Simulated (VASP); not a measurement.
# Ag (Fm-3m) in VASP: a series of runs

Ag is run at these levels: PBE+D3(BJ); tasks: single point.

All numbers are computed with VASP 6.6.1; they aren't measurements. Logs are shortened: lines on timing, memory, paths and dates and some standing lists are left out, and cuts for length are marked.

**1. The cell of the first run**

It takes space group Fm-3m (No. 225, cubic). The conventional cell has a = 4.060 Å, b = 4.060 Å, c = 4.060 Å, α = 90.00°, β = 90.00°, γ = 90.00°. Within 3.8 Å of Ag (site symmetry m-3m) lie 12 Ag at 2.87 Å.

**2. Single point, PBE+D3(BJ)**

Input file INCAR:

```
SYSTEM = Ag
  ALGO = Normal
  EDIFF = 1E-6
  ENCUT = 500
  GGA = PE
  GGA_COMPAT = .False.
  ISIF = 2
  ISMEAR = 0
  IVDW = 12
  LASPH = .True.
  LCHARG = .False.
  LREAL = .False.
  LWAVE = .False.
  NBANDS = 12
  NELM = 120
  PREC = Accurate
  SIGMA = 0.1
```

Input file KPOINTS:

```
k-points
0
Gamma
  8 8 8
  0 0 0
```

Input file POSCAR:

```
Ag
1.0
    0.0000000000      2.0300000000      2.0300000000
    2.0300000000      0.0000000000      2.0300000000
    2.0300000000      2.0300000000      0.0000000000
Ag
1
Direct
    0.0000000000      0.0000000000      0.0000000000
```

Potentials or basis: VASP PAW PBE potentials, release 64 (Ag).

Started as:

```console
cat potpaw_PBE.64/Ag/POTCAR > POTCAR
mpirun -np 1 vasp_std > vasp.out
```

OUTCAR:

```text
SYSTEM = Ag
   EDIFF = 1E-6
   ENCUT = 500
   GGA = PE
   ISIF = 2
   ISMEAR = 0
   IVDW = 12
   LASPH = .True.
   LREAL = .False.
   NELM = 120
   PREC = Accurate
 IVDW          = 12

 ion  position               nearest neighbor table
   1  0.000  0.000  0.000-

  LATTYP: Found a face centered cubic cell.
 ALAT       =     4.0600000000

  Lattice vectors:

 A1 = (   0.0000000000,   2.0300000000,   2.0300000000)
 A2 = (   2.0300000000,   0.0000000000,   2.0300000000)
 A3 = (   2.0300000000,   2.0300000000,   0.0000000000)

Analysis of symmetry for initial positions (statically):
=====================================================================
 Subroutine PRICEL returns:
 Original cell was already a primitive cell.

 Routine SETGRP: Setting up the symmetry group for a
 face centered cubic supercell.

 Subroutine GETGRP returns: Found 48 space group operations
 (whereof 48 operations were pure point group operations)
 out of a pool of 48 trial point group operations.

The static configuration has the point symmetry O_h .

Analysis of symmetry for dynamics (positions and initial velocities):
=====================================================================
 Subroutine PRICEL returns:
 Original cell was already a primitive cell.

 Routine SETGRP: Setting up the symmetry group for a
 face centered cubic supercell.

 Subroutine GETGRP returns: Found 48 space group operations
 (whereof 48 operations were pure point group operations)
 out of a pool of 48 trial point group operations.

The dynamic configuration has the point symmetry O_h .

 Subroutine INISYM returns: Found 48 space group operations
 (whereof 48 operations are pure point group operations),
 and found     1 'primitive' translations

----------------------------------------------------------------------------------------

                                     Primitive cell

  volume of cell :      16.7309

  direct lattice vectors                    reciprocal lattice vectors
     0.000000000  2.030000000  2.030000000    -0.246305419  0.246305419  0.246305419
     2.030000000  0.000000000  2.030000000     0.246305419 -0.246305419  0.246305419
     2.030000000  2.030000000  0.000000000     0.246305419  0.246305419 -0.246305419

  length of vectors
     2.870853532  2.870853532  2.870853532     0.426613499  0.426613499  0.426613499

  position of ions in fractional coordinates (direct lattice)
     0.000000000  0.000000000  0.000000000

  ion indices of the primitive-cell ions
   primitive index   ion index
                 1           1

----------------------------------------------------------------------------------------
[... 83 lines left out ...]
   EMIN   =  10.00;   EMAX   =-10.00  energy-range for DOS
   EFERMI =   0.00;   METHOD = LEGACY
   ISMEAR =     0;   SIGMA  =   0.10  broadening in eV -4-tet -1-fermi 0-gaus
   EFERMI_NEDOS =   21; number of points for ismear=-14 and -15
   IALGO  =     38    algorithm
   IMIX   =      4    mixing-type and parameters
     AMIX     =   0.40;   BMIX     =  1.00
     AMIX_MAG =   1.60;   BMIX_MAG =  1.00
  volume/ion in A,a.u.               =      16.73       112.91
  Fermi-wavevector in a.u.,A,eV,Ry     =   1.423529  2.690080 27.571324  2.026435
  Thomas-Fermi vector in A             =   2.544117
   LORBIT       =      0    0 simple, 1 ext, 2 COOP (PROOUT), +10 PAW based schemes
   GGA     = PE    functional components
   LHFCALC =     F    Hartree Fock is set to
   AEXX    =    0.0000 exact exchange contribution
   IVDW    =    12    specifies the selected vdW correction
   LEPSILON=     F    determine dielectric tensor
   LRPA    =     F    only Hartree local field effects (RPA)
 non-spin polarized calculation
 Gauss-broadening in eV      SIGMA  =   0.10
  energy-cutoff  :      500.00
  volume of cell :       16.73
 maximum number of plane-waves:       444
 NGX is ok and might be reduce to    24

 number of electron      11.0000000 magnetization

 Free energy of the ion-electron system (eV)
  ---------------------------------------------------
  ext. energy  EPLUGINS =         0.00000000
  ---------------------------------------------------
  free energy    TOTEN  =        -2.66547071 eV

  energy without entropy =       -2.66243684  energy(sigma->0) =       -2.66395377

 E-fermi :   8.5166     XC(G=0): -12.3219

 val. band max:        8.4420610983   @ k =   0.5000   0.2500   0.1250
 cond. band min:       8.9327378685   @ k =   0.5000   0.3750   0.1250
 fundamental gap:      0.4906767702
 Fermi energy:         8.5166260525

 k-point     1 :       0.0000    0.0000    0.0000
  band No.  band energies     occupation
      1       0.7886      2.00000
      2       3.8276      2.00000
      3       3.8276      2.00000
      4       3.8276      2.00000
      5       4.8978      2.00000
      6       4.8978      2.00000
      7      24.7614      0.00000
      8      28.4519      0.00000
      9      28.4519      0.00000
     10      28.4519      0.00000
     11      33.3035      0.00000
     12      34.5769      0.00000
[... 331 lines left out ...]
 k-point    24 :      -0.3750    0.2500    0.1250
  band No.  band energies     occupation
      1       2.8634      2.00000
      2       3.3574      2.00000
      3       4.2671      2.00000
      4       4.4470      2.00000
      5       5.6415      2.00000
      6      11.0089      0.00000
      7      12.7466      0.00000
      8      21.2876      0.00000
      9      21.4095      0.00000
     10      27.3481      0.00000
     11      32.1930      0.00000
     12      36.2362      0.00000

 [... further k-points ...]

------------------------ aborting loop because EDIFF is reached ----------------------------------------

 Edisp (eV)   -0.60054

 E8    (eV) :    -0.2625

  FORCE on cell =-STRESS in cart. coord.  units (eV):
  Direction    XX          YY          ZZ          XY          YZ          ZX
  --------------------------------------------------------------------------------------
  -------------------------------------------------------------------------------------
  Total       0.16382     0.16382     0.16382    -0.00000    -0.00000     0.00000
  in kB      15.68775    15.68775    15.68775    -0.00000    -0.00000     0.00000
  external pressure =       15.69 kB  Pullay stress =        0.00 kB

 VOLUME and BASIS-vectors are now :
 -----------------------------------------------------------------------------
  energy-cutoff  :      500.00
  volume of cell :       16.73
      direct lattice vectors                 reciprocal lattice vectors
     0.000000000  2.030000000  2.030000000    -0.246305419  0.246305419  0.246305419
     2.030000000  0.000000000  2.030000000     0.246305419 -0.246305419  0.246305419
     2.030000000  2.030000000  0.000000000     0.246305419  0.246305419 -0.246305419

 POSITION                                       TOTAL-FORCE (eV/Angst)
 -----------------------------------------------------------------------------------
      0.00000      0.00000      0.00000         0.000000      0.000000      0.000000
 -----------------------------------------------------------------------------------
    total drift:                               -0.000000      0.000000     -0.000000

  FREE ENERGIE OF THE ION-ELECTRON SYSTEM (eV)
  ---------------------------------------------------
  free  energy   TOTEN  =        -3.2660104525 eV

  energy  without entropy=       -3.2629765833  energy(sigma->0) =       -3.26449352
```

OSZICAR:

```text
N       E                     dE             d eps       ncg     rms          rms(c)
DAV:   1     0.517825654135E+02    0.51783E+02   -0.54478E+03   704   0.811E+02
DAV:   2    -0.211976593078E+01   -0.53902E+02   -0.51348E+02   816   0.192E+02
DAV:   3    -0.291923513619E+01   -0.79947E+00   -0.79893E+00   808   0.245E+01
DAV:   4    -0.292158726254E+01   -0.23521E-02   -0.23521E-02   812   0.142E+00
DAV:   5    -0.292160550441E+01   -0.18242E-04   -0.18243E-04   812   0.112E-01    0.558E+00
DAV:   6    -0.267795415839E+01    0.24365E+00   -0.92728E-01   772   0.864E+00    0.357E+00
DAV:   7    -0.266855652762E+01    0.93976E-02   -0.12446E-02   808   0.104E+00    0.198E+00
DAV:   8    -0.266545989732E+01    0.30966E-02   -0.68357E-04   748   0.189E-01    0.100E-01
DAV:   9    -0.266546610082E+01   -0.62035E-05   -0.80600E-06   824   0.217E-02    0.287E-02
DAV:  10    -0.266547118959E+01   -0.50888E-05   -0.39879E-06   776   0.183E-02    0.616E-03
DAV:  11    -0.266547070595E+01    0.48365E-06   -0.87312E-08   428   0.247E-03
   1 F= -.32660105E+01 E0= -.32644935E+01  d E =-.303387E-02
```

stdout:

```text
POSCAR found type information on POSCAR Ag
 POSCAR found :  1 types and       1 ions
 scaLAPACK will be used
 LDA part: xc-table for (Slater+PW92), standard interpolation
 POSCAR, INCAR and KPOINTS ok, starting setup
 FFT: planning ... GRIDC
 FFT: planning ... GRID_SOFT
 FFT: planning ... GRID
 WAVECAR not read
 entering main loop
```

Run time: 8.4 s. Hardware: 1 thread of Intel Xeon 8481C, shared host; peak memory 0.15 GiB.

Results:

- Free energy: -3.2660 eV
- Pressure: 1.6 GPa
- Band gap on the k mesh: zero (an odd number of electrons rules out a gap without spin polarisation)
- Dispersion energy per atom: -0.601 eV

Levels at points of the mesh, in eV from the Fermi level:
| k point | band 3 | band 4 | band 5 | band 6 | band 7 | band 8 | band 9 | band 10 |
| --- | --- | --- | --- | --- | --- | --- | --- | --- |
| (0.00, 0.00, 0.00) | -4.69 | -4.69 | -3.62 | -3.62 | 16.24 | 19.94 | 19.94 | 19.94 |
| (0.50, 0.00, 0.00) | -4.71 | -2.80 | -2.80 | -0.27 | 3.90 | 15.48 | 18.25 | 18.25 |
| (0.50, 0.50, 0.00) | -2.83 | -2.58 | -2.58 | 1.77 | 7.08 | 10.94 | 10.94 | 17.59 |

(Continued in part 2 of 2.)

The gap in the log of VASP goes by the Fermi energy; the results here count the filled bands.